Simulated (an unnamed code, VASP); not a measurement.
One calculation of Sn, two programs

The input POSCAR:

```
Sn
1.0
    4.6562556551      0.0000000000      0.0000000000
   -2.3281278275      4.0324356838      0.0000000000
    0.0000000000      0.0000000000      7.6828218308
Sn
4
Direct
    0.3333333333      0.6666666667      0.4375000000
    0.6666666667      0.3333333333      0.9375000000
    0.6666666667      0.3333333333      0.5625000000
    0.3333333333      0.6666666667      0.0625000000
```

INCAR.step1

```
  PREC = Accurate
  ENCUT = 550
  ISMEAR = 0
  SIGMA = 0.1
  LREAL = False
  LASPH = True
  NELM = 120
  NBANDS = 36
  GGA = PE
  ALGO = Normal
  EDIFF = 1E-5
  LWAVE = True
  LCHARG = False
  GGA_COMPAT = False
```

INCAR.step2

```
  PREC = Accurate
  ENCUT = 550
  EDIFF = 1E-6
  ISMEAR = 0
  SIGMA = 0.1
  LREAL = False
  LASPH = True
  NELM = 120
  ALGO = Normal
  ISIF = 2
  LWAVE = False
  LCHARG = False
  METAGGA = R2SCAN
  LMIXTAU = True
  NBANDS = 36
  ISTART = 1
  GGA_COMPAT = False
```

The input KPOINTS:

```
regular mesh
0
Gamma
  6 6 4
```

Input for the unnamed code:

```yaml
crystal:
  lattice:
    - [4.6562556551, 0.0, 0.0]
    - [-2.3281278275, 4.0324356838, 0.0]
    - [0.0, 0.0, 7.6828218308]
  atoms:
    - { symbol: Sn, position: [0.3333333333, 0.6666666667, 0.4375] }
    - { symbol: Sn, position: [0.6666666667, 0.3333333333, 0.9375] }
    - { symbol: Sn, position: [0.6666666667, 0.3333333333, 0.5625] }
    - { symbol: Sn, position: [0.3333333333, 0.6666666667, 0.0625] }
basis:
  ecutwfc: 500
kpoints:
  mp_grid: { grid: [6, 6, 4] }
hamiltonian:
  xc: r2scan
scf:
  occupations: { method: gaussian, width: 0.1 }
  lower_state_search: "off"
output:
  forces: true
  stress: true
  eigenvalues: true
```

Alike in both runs: task single point; functional r2SCAN; k mesh 6 × 6 × 4; occupations gaussian, width 0.1 eV; no spin polarisation.

|  | VASP | unnamed code |
| --- | --- | --- |
| version | VASP 6.6.1 | unnamed code |
| potentials or method | VASP PAW PBE potentials, release 64 (Sn_d) | scalar-relativistic, plane waves, PAW |
| plane-wave cutoff (eV) | 550 | 500 |
| valence electrons in the cell | 56 | 56 |

The unnamed code gave:

* gap on the k mesh at the Fermi level (eV): 0.10
* least direct gap on the mesh (eV): 0.17
* pressure (GPa): -0.7
* traceless stress, the component that is largest in VASP (GPa): -0.40
* rms of the force components (eV/Å): 0.030

Problem. Which values does VASP return?

Solution. gap on the k mesh at the Fermi level (eV): 0.10; least direct gap on the mesh (eV): 0.17; pressure (GPa): -0.8; traceless stress, the component that is largest in VASP (GPa): -0.40; rms of the force components (eV/Å): 0.031.

VASP's potentials were made for PBE, not for r2SCAN. Atom by atom the forces differ by 0.000 eV/Å (rms over components). The functional is the same, so the differences come from potentials, cutoffs and numerics.
